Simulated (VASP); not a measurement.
Set up this calculation in VASP 6.6.1, as the native input.

```yaml
Task: single point
Functional: PBE
Dispersion: D3(BJ)
Potentials_or_basis: VASP PAW PBE potentials, release 64 (W_sv, F)
Cutoff: 520 eV
k_mesh: 11 × 11 × 11
Occupations: fermi-dirac, width 0.05 eV
Spin: no spin polarisation
Dipole_correction: no
Further_INCAR_settings: ALGO = Normal; EDIFF = 1e-07; NBANDS = 18
```

The structure of WF lies in POSCAR:

```
WF
1.0
    1.3658900000      0.7886000000      5.0696000000
   -1.3658900000      0.7886000000      5.0696000000
    0.0000000000     -1.5771900000      5.0696000000
W F
1 1
Direct
    0.8141200000      0.8141200000      0.8141200000
    0.9371200000      0.9371200000      0.9371200000
```

One way to write it, as run:

INCAR

```
SYSTEM = WF
PREC = Accurate
ENCUT = 520
EDIFF = 1E-7
ISMEAR = -1
SIGMA = 0.05
LREAL = .False.
LASPH = .True.
NELM = 100
ALGO = Normal
ISIF = 2
LWAVE = .False.
LCHARG = .False.
GGA = PE
IVDW = 12
NBANDS = 18
```

KPOINTS

```
regular mesh
0
Gamma
  11 11 11
  0 0 0
```

Potentials or basis: VASP PAW PBE potentials, release 64 (W_sv, F).

Launch:

```console
$ cat potpaw_PBE.64/W_sv/POTCAR potpaw_PBE.64/F/POTCAR > POTCAR
$ mpirun -np 1 vasp_std > vasp.out
```

Results of the run:

```
Pressure                   : -0.8 GPa
Largest force              : 0.409 eV/Å
Band gap on the k mesh     : zero (an odd number of electrons rules out a gap without spin polarisation)
Dispersion energy per atom : -0.240 eV
```

Caveat: three body term missing; spin-orbit coupling is left out, which moves the levels of the heavy elements; an odd number of electrons without spin polarisation forces a metal; a magnetic or distorted state may lie lower.

Wall time 3.9 min on 1 thread of Intel(R) Xeon(R) 6975P-C (Granite Rapids), on a shared host, peak memory 0.3 GiB.
